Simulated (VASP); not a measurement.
# SiGe (P6_3mc) in VASP: relaxation of the atoms with PBEsol

Aim: the relaxation of the atoms of SiGe with PBEsol.

Everything below comes from runs of VASP 6.6.1. Logs are shortened: lines on timing, memory, paths and dates and some standing lists are left out, and cuts for length are marked.

## (1) The cell of the first run

The structure is hexagonal, space group P6_3mc (No. 186). The conventional cell has a = 3.940 Å, b = 3.940 Å, c = 6.429 Å, α = 90.00°, β = 90.00°, γ = 120.00°. Within 3.2 Å of Si (site symmetry 3m) lie 4 Ge at 2.41 to 2.42 Å. Ge (site symmetry 3m) has 4 Si at 2.41 to 2.42 Å within 3.2 Å.

## (2) Relaxation of the atoms, PBEsol (strained cell)

INCAR

```
SYSTEM = SiGe
ALGO = Normal ; EDIFF = 1E-7
EDIFFG = -0.002 ; ENCUT = 450
GGA = PS ; GGA_COMPAT = .False.
IBRION = 2 ; ISIF = 2
ISMEAR = 0 ; LASPH = .True.
LCHARG = .False. ; LREAL = .False.
LWAVE = .False. ; NELM = 120
NELMIN = 4 ; NSW = 60
PREC = Accurate ; SIGMA = 0.02
```

KPOINTS

```
k-points
0
Gamma
  9 9 6
  0 0 0
```

POSCAR

```
SiGe
1.0
    3.9396028007      0.0000000000      0.0000000000
   -1.9698014004      3.4117961063      0.0000000000
    0.0000000000      0.0000000000      6.4289990611
Si Ge
2 2
Direct
    0.3333333333      0.6666666667     -0.0010960949
    0.6666666667      0.3333333333      0.4989039051
    0.3333333333      0.6666666667      0.3750960949
    0.6666666667      0.3333333333      0.8750960949
```

Potentials or basis: VASP PAW PBE potentials, release 64 (Si, Ge_d).

On the command line:

```sh
> cat potpaw_PBE.64/Si/POTCAR potpaw_PBE.64/Ge_d/POTCAR > POTCAR
> mpirun -np 1 vasp_std > vasp.out
```

OUTCAR:

```text
SYSTEM = SiGe
   EDIFF = 1E-7
   EDIFFG = -0.002
   ENCUT = 450
   GGA = PS
   IBRION = 2
   ISIF = 2
   ISMEAR = 0
   LASPH = .True.
   LREAL = .False.
   NELM = 120
   NELMIN = 4
   NSW = 60
   PREC = Accurate

 ion  position               nearest neighbor table
   1  0.333  0.667  0.999-   4 2.41   4 2.41   4 2.41   3 2.42
   2  0.667  0.333  0.499-   3 2.41   3 2.41   3 2.41   4 2.42
   3  0.333  0.667  0.375-   2 2.41   2 2.41   2 2.41   1 2.42
   4  0.667  0.333  0.875-   1 2.41   1 2.41   1 2.41   2 2.42

  LATTYP: Found a hexagonal cell.
 ALAT       =     3.9396028007
 C/A-ratio  =     1.6318901641

  Lattice vectors:

 A1 = (   3.9396028007,   0.0000000000,   0.0000000000)
 A2 = (  -1.9698014004,   3.4117961063,   0.0000000000)
 A3 = (   0.0000000000,   0.0000000000,   6.4289990611)

Analysis of symmetry for initial positions (statically):
=====================================================================
 Subroutine PRICEL returns:
 Original cell was already a primitive cell.

 Routine SETGRP: Setting up the symmetry group for a
 hexagonal supercell.

 Subroutine GETGRP returns: Found 12 space group operations
 (whereof  6 operations were pure point group operations)
 out of a pool of 24 trial point group operations.

The static configuration has the point symmetry C_3v.
 The point group associated with its full space group is C_6v.

Analysis of symmetry for dynamics (positions and initial velocities):
=====================================================================
 Subroutine PRICEL returns:
 Original cell was already a primitive cell.

 Routine SETGRP: Setting up the symmetry group for a
 hexagonal supercell.

 Subroutine GETGRP returns: Found 12 space group operations
 (whereof  6 operations were pure point group operations)
 out of a pool of 24 trial point group operations.

The dynamic configuration has the point symmetry C_3v.
 The point group associated with its full space group is C_6v.

 Subroutine INISYM returns: Found 12 space group operations
 (whereof  6 operations are pure point group operations),
 and found     1 'primitive' translations

----------------------------------------------------------------------------------------

                                     Primitive cell

  volume of cell :      86.4130

  direct lattice vectors                    reciprocal lattice vectors
     3.939602801  0.000000000  0.000000000     0.253832696  0.146550375  0.000000000
    -1.969801400  3.411796106  0.000000000     0.000000000  0.293100751  0.000000000
     0.000000000  0.000000000  6.428999061     0.000000000  0.000000000  0.155545209

  length of vectors
     3.939602801  3.939602801  6.428999061     0.293100751  0.293100751  0.155545209

  position of ions in fractional coordinates (direct lattice)
     0.333333333  0.666666667  0.998903905
     0.666666667  0.333333333  0.498903905
     0.333333333  0.666666667  0.375096095
     0.666666667  0.333333333  0.875096095

  ion indices of the primitive-cell ions
   primitive index   ion index
                 1           1
                 2           2
                 3           3
                 4           4

----------------------------------------------------------------------------------------

 KPOINTS: k-points

Automatic generation of k-mesh.
 Grid dimensions read from file:
 generate k-points for:    9    9    6

 Generating k-lattice:

  Cartesian coordinates                     Fractional coordinates (reciprocal lattice)
     0.028203633  0.016283375  0.000000000     0.111111111  0.000000000  0.000000000
     0.000000000  0.032566750  0.000000000     0.000000000  0.111111111  0.000000000
     0.000000000  0.000000000  0.025924201     0.000000000  0.000000000  0.166666667

  Length of vectors
     0.032566750  0.032566750  0.025924201

  Shift w.r.t. Gamma in fractional coordinates (k-lattice)
     0.000000000  0.000000000  0.000000000

 Subroutine IBZKPT returns following result:
 ===========================================

 Found     48 irreducible k-points:

 Following reciprocal coordinates:
            Coordinates               Weight
  0.000000  0.000000  0.000000      1.000000
  0.111111 -0.000000  0.000000      6.000000
  0.222222  0.000000  0.000000      6.000000
  0.333333  0.000000  0.000000      6.000000
  0.444444  0.000000  0.000000      6.000000
  0.111111  0.111111  0.000000      6.000000
[... 16 lines left out ...]
  0.333333  0.222222  0.166667     24.000000
  0.333333  0.333333  0.166667      4.000000
 [... further k-points ...]
   k-points           NKPTS =     48   k-points in BZ     NKDIM =     48   number of bands    NBANDS=     22
   number of dos      NEDOS =    301   number of ions     NIONS =      4
   total plane-waves  NPLWV =  37632
   dimension x,y,z NGX =    28 NGY =   28 NGZ =   48
   dimension x,y,z NGXF=    56 NGYF=   56 NGZF=   96
   ions per type =               2   2
   NGX,Y,Z   is equivalent  to a cutoff of  11.82, 11.82, 12.41 a.u.
   NGXF,Y,Z  is equivalent  to a cutoff of  23.63, 23.63, 24.82 a.u.
 SYSTEM =  SiGe
   PREC   = accura    normal or accurate (medium, high low for compatibility)
   ISTART =      0    job   : 0-new  1-cont  2-samecut
   ICHARG =      2    charge: 1-file 2-atom 10-const
   ISPIN  =      1    spin polarized calculation?
   LNONCOLLINEAR =      F non collinear calculations
   LSORBIT =      F    spin-orbit coupling
   LASPH  =      T    aspherical Exc in radial PAW
   ENCUT  =  450.0 eV  33.07 Ry    5.75 a.u.   6.81  6.81 11.12*2*pi/ulx,y,z
   NELM   =    120;   NELMIN=  4; NELMDL= -5     # of ELM steps
   EDIFF  = 0.1E-06   stopping-criterion for ELM
   LREAL  =      F    real-space projection
   EDIFFG = -.2E-02   stopping-criterion for IOM
   NSW    =     60    number of steps for IOM
   IBRION =      2    ionic relax: 0-MD 1-quasi-New 2-CG
   NFREE  =      1    steps in history (QN), initial steepest desc. (CG)
   ISIF   =      2    stress and relaxation
   ISYM   =      2    0-nonsym 1-usesym 2-fastsym
   POTIM  = 0.5000    time-step for ionic-motion
   TEBEG  =    0.0;   TEEND  =   0.0 temperature during run
   PSTRESS=    0.0 pullay stress
   NELECT =      36.0000    total number of electrons
   NUPDOWN=      -1.0000    fix difference up-down
   EMIN   =  10.00;   EMAX   =-10.00  energy-range for DOS
   EFERMI =   0.00;   METHOD = LEGACY
   ISMEAR =     0;   SIGMA  =   0.02  broadening in eV -4-tet -1-fermi 0-gaus
   EFERMI_NEDOS =   21; number of points for ismear=-14 and -15
   IALGO  =     38    algorithm
   IMIX   =      4    mixing-type and parameters
     AMIX     =   0.40;   BMIX     =  1.00
     AMIX_MAG =   1.60;   BMIX_MAG =  1.00
  volume/ion in A,a.u.               =      21.60       145.79
  Fermi-wavevector in a.u.,A,eV,Ry     =   1.222689  2.310547 20.340283  1.494969
  Thomas-Fermi vector in A             =   2.357827
   LORBIT       =      0    0 simple, 1 ext, 2 COOP (PROOUT), +10 PAW based schemes
   GGA     = PS    functional components
   LHFCALC =     F    Hartree Fock is set to
   AEXX    =    0.0000 exact exchange contribution
   IVDW    =     0    specifies the selected vdW correction
   LEPSILON=     F    determine dielectric tensor
   LRPA    =     F    only Hartree local field effects (RPA)
 conjugate gradient relaxation of ions
 non-spin polarized calculation
 Gauss-broadening in eV      SIGMA  =   0.02
  energy-cutoff  :      450.00
  volume of cell :       86.41
 maximum number of plane-waves:      1888
 NGX is ok and might be reduce to    28

--------------------------------------- Ionic step        1  -------------------------------------------

 number of electron      35.9999967 magnetization

 Free energy of the ion-electron system (eV)
  ---------------------------------------------------
  ext. energy  EPLUGINS =         0.00000000
  ---------------------------------------------------
  free energy    TOTEN  =       -21.24756946 eV

  energy without entropy =      -21.24756946  energy(sigma->0) =      -21.24756946

------------------------ aborting loop because EDIFF is reached ----------------------------------------

  FORCE on cell =-STRESS in cart. coord.  units (eV):
  Direction    XX          YY          ZZ          XY          YZ          ZX
  --------------------------------------------------------------------------------------
  -------------------------------------------------------------------------------------
  Total       -1.1249208     -1.1249208     -0.2220887      0.0000000      0.0000000      0.0000000
  in kB      -20.8570871    -20.8570871     -4.1177337      0.0000000      0.0000000      0.0000000
  external PRESSURE =     -15.2773026 kB  Pullay stress =       0.0000000 kB

 VOLUME and BASIS-vectors are now :
 -----------------------------------------------------------------------------
  energy-cutoff  :      450.00
  volume of cell :       86.41
      direct lattice vectors                 reciprocal lattice vectors
     3.939602801  0.000000000  0.000000000     0.253832696  0.146550375  0.000000000
    -1.969801400  3.411796106  0.000000000     0.000000000  0.293100751  0.000000000
     0.000000000  0.000000000  6.428999061     0.000000000  0.000000000  0.155545209
[... 39 lines left out ...]
 POSITION                                       TOTAL-FORCE (eV/Angst)
 -----------------------------------------------------------------------------------
     -0.00000      2.27453      6.42377        -0.000000      0.000000     -0.005164
      1.96980      1.13727      3.20927         0.000000     -0.000000     -0.005164
     -0.00000      2.27453      2.40968         0.000000      0.000000      0.005164
      1.96980      1.13727      5.62418        -0.000000      0.000000      0.005164
 -----------------------------------------------------------------------------------
    total drift:                               -0.000000      0.000000     -0.000295

  FREE ENERGIE OF THE ION-ELECTRON SYSTEM (eV)
  ---------------------------------------------------
  free  energy   TOTEN  =       -21.2476877355 eV

  energy  without entropy=      -21.2476877355  energy(sigma->0) =      -21.24768774

--------------------------------------- Ionic step        3  -------------------------------------------

 number of electron      35.9999967 magnetization

 Free energy of the ion-electron system (eV)
  ---------------------------------------------------
  ext. energy  EPLUGINS =         0.00000000
  ---------------------------------------------------
  free energy    TOTEN  =       -21.24768993 eV

  energy without entropy =      -21.24768993  energy(sigma->0) =      -21.24768993

 E-fermi :   5.4703     XC(G=0):  -9.8025

 val. band max:        5.3513585569   @ k =   0.0000   0.0000   0.0000
 cond. band min:       5.5908213871   @ k =   0.0000   0.0000   0.0000
 fundamental gap:      0.2394628301
 Fermi energy:         5.4702995841

 k-point     1 :       0.0000    0.0000    0.0000
  band No.  band energies     occupation
      1     -19.1299      2.00000
      2     -19.1296      2.00000
      3     -19.1268      2.00000
      4     -19.1268      2.00000
      5     -19.1241      2.00000
      6     -19.1241      2.00000
[... 14 lines left out ...]
     21       7.3587      0.00000
     22       7.3587      0.00000
[... 552 lines left out ...]
  band No.  band energies     occupation
      1     -19.1293      2.00000
      2     -19.1293      2.00000
      3     -19.1238      2.00000
      4     -19.1211      2.00000
      5     -19.1211      2.00000
      6     -19.1201      2.00000
[... 14 lines left out ...]
     21       8.9570      0.00000
     22      10.7488      0.00000

 [... further k-points ...]
[... 5 lines left out ...]
  --------------------------------------------------------------------------------------
  -------------------------------------------------------------------------------------
  Total       -1.1548377     -1.1548377     -0.1597216      0.0000000      0.0000000      0.0000000
  in kB      -21.4117757    -21.4117757     -2.9613885      0.0000000      0.0000000      0.0000000
  external PRESSURE =     -15.2616466 kB  Pullay stress =       0.0000000 kB

 VOLUME and BASIS-vectors are now :
 -----------------------------------------------------------------------------
  energy-cutoff  :      450.00
  volume of cell :       86.41
      direct lattice vectors                 reciprocal lattice vectors
     3.939602801  0.000000000  0.000000000     0.253832696  0.146550375  0.000000000
    -1.969801400  3.411796106  0.000000000     0.000000000  0.293100751  0.000000000
     0.000000000  0.000000000  6.428999061     0.000000000  0.000000000  0.155545209

 POSITION                                       TOTAL-FORCE (eV/Angst)
 -----------------------------------------------------------------------------------
     -0.00000      2.27453      6.42355        -0.000000      0.000000      0.000247
      1.96980      1.13727      3.20905         0.000000      0.000000      0.000247
     -0.00000      2.27453      2.40989         0.000000     -0.000000     -0.000247
      1.96980      1.13727      5.62439        -0.000000      0.000000     -0.000247
 -----------------------------------------------------------------------------------
    total drift:                               -0.000000      0.000000     -0.001201

  FREE ENERGIE OF THE ION-ELECTRON SYSTEM (eV)
  ---------------------------------------------------
  free  energy   TOTEN  =       -21.2476899259 eV

  energy  without entropy=      -21.2476899259  energy(sigma->0) =      -21.24768993

 reached required accuracy - stopping structural energy minimisation
```

It took 3.3 min on 1 thread of Intel Xeon 8259CL, shared host; peak memory 0.23 GiB.

What came out:

| Item | Value |
| --- | --- |
| Free energy | -21.2477 eV |
| Energy gained by relaxing | 0.0 meV/atom |
| Ionic steps | 3 |
| Pressure after relaxing | -1.5 GPa |
| Band gap on the k mesh | 0.24 eV |

Stress tensor (GPa, compression positive):
```
-2.14  0.00  0.00
 0.00 -2.14  0.00
 0.00  0.00 -0.30
```

Step by step:
| step | energy change (eV) | largest force (eV/Å) | pressure (GPa) |
| --- | --- | --- | --- |
| 1 | 0.0000 | 0.0376 | -1.53 |
| 2 | -0.0001 | 0.0052 | -1.53 |
| 3 | -0.0001 | 0.0002 | -1.53 |

Final structure:
```
CELL_PARAMETERS angstrom
3.93960 0.00000 0.00000
-1.96980 3.41180 0.00000
0.00000 0.00000 6.42900
ATOMIC_POSITIONS crystal
Si 0.33333 0.66667 0.99915
Si 0.66667 0.33333 0.49915
Ge 0.33333 0.66667 0.37485
Ge 0.66667 0.33333 0.87485
```

Caveat: the cell differs from its parent crystal (strained cell); semilocal functionals underestimate gaps, and a narrow one can read as zero; the PAW data sets were made with another functional, which shifts forces and pressure a little. A k mesh can miss the band edges.
